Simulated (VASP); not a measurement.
Runs of VASP 6.6.1 on Mn. The structure is that of space group Pm-3m (No. 221), or close to it. The cells are those of the table. This isn't the form of Mn at room conditions, which is a 58-atom cubic cell.

```csv
cell,k mesh,gap on the mesh (eV),pressure (GPa),moment (μB)
"a = 2.207 Å, 1 atom",15 × 15 × 15,none,(b),0.23
"a = 2.303 Å, 1 atom",13 × 13 × 13,none,0.1,0.58
"a = 2.272 Å, 1 atom",15 × 15 × 15,none,(c),0.49
"a = 2.363 Å, 1 atom",15 × 15 × 15,none,-8.6,1.07
"a = 2.333 Å, 1 atom",15 × 15 × 15,none,(a),0.72
```

Alike in all rows: task single point; level revPBE; potentials or basis VASP PAW PBE potentials, release 64 (Mn_pv); spin collinear, ferromagnetic start; cutoff (eV) 500; smearing fermi-dirac 0.05 eV.

Problem. Fill in the values left out.

Solution. (a) -6.2; (b) 31.6; (c) 8.3.

Caveats: the PAW data sets were made with another functional, which shifts forces and pressure a little; the cell stands under pressure (at least some runs); the cell stands under tension (at least some runs).

A gap of «none» marks levels without a gap at the run's occupations.

Run times: 5 timed runs behind this (revPBE single point) needed 12 to 64 s of wall time each (median 25 s), on one MPI rank of Intel Xeon 8481C or Intel Xeon Platinum 8259CL (Skylake/Cascade Lake). Launch command: `mpirun -np 1 vasp_std > vasp.out`. The hosts were shared with other jobs, which can slow a run.
